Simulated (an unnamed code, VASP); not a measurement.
# One calculation of TlCl, two programs

File POSCAR:

```
TlCl
1.0
    3.9000000000      0.0000000000      0.0000000000
    0.0000000000      3.9000000000      0.0000000000
    0.0000000000      0.0000000000      3.9000000000
Tl Cl
1 1
Direct
    0.0000000000      0.0000000000      0.0000000000
    0.5000000000      0.5000000000      0.5000000000
```

The input INCAR.step1:

```
PREC = Accurate
ENCUT = 550
ISMEAR = -1
SIGMA = 0.02
LREAL = F
LASPH = T
NELM = 120
NBANDS = 17
GGA = PE
ALGO = Normal
EDIFF = 1E-5
LWAVE = T
LCHARG = F
GGA_COMPAT = F
```

File INCAR.step2:

```
PREC = Accurate
ENCUT = 550
EDIFF = 1E-6
ISMEAR = -1
SIGMA = 0.02
LREAL = F
LASPH = T
NELM = 120
ALGO = Normal
ISIF = 2
LWAVE = F
LCHARG = F
METAGGA = R2SCAN
LMIXTAU = T
NBANDS = 17
ISTART = 1
GGA_COMPAT = F
```

Contents of KPOINTS:

```
Automatic mesh
0
Gamma
  6 6 6
```

Input for the unnamed code:

```yaml
crystal:
  lattice:
    - [3.9, 0, 0]
    - [0, 3.9, 0]
    - [0, 0, 3.9]
  atoms:
    - { symbol: Tl, position: [0, 0, 0] }
    - { symbol: Cl, position: [0.5, 0.5, 0.5] }
kpoints:
  mp_grid: { grid: [6, 6, 6] }
hamiltonian:
  xc: r2scan
  pseudopotentials:
    kind: paw
    paw:
      Cl: "pseudopotentials/pbe/paw/dft_paw_generated_hard_1/Cl.paw"
      Tl: "pseudopotentials/pbe/paw/dft_paw_generated_hard_1/Tl.paw"
scf:
  occupations: { method: fermi_dirac, width: 0.02 }
  convergence: { dr2_threshold: "1e-10 eV" }
  max_iter: 300
output:
  forces: true
  stress: true
  eigenvalues: true
```

Alike in both runs: task single point; functional r2SCAN; k mesh 6 × 6 × 6; occupations fermi-dirac, width 0.02 eV; no spin polarisation.

```csv
,VASP,unnamed code
version,VASP 6.6.1,unnamed-code development build
potentials or method,"VASP PAW PBE potentials, release 64 (Tl_d, Cl), cutoff 550 eV","plane waves, PAW datasets (generated hard set"
valence electrons in the cell,20,28
```

```tsv
	VASP	unnamed code	unnamed code less VASP
gap on the k mesh at the Fermi level (eV)	2.63	2.63	0.000
```

VASP's potentials were made for PBE, not for r2SCAN. VASP's potentials hold 20 valence electrons a cell and the unnamed code's 28, so a difference there can come from the potentials and not from the codes.

Neither program's run includes spin-orbit coupling.

The command was `mpirun -np 1 vasp_std > vasp.out`.
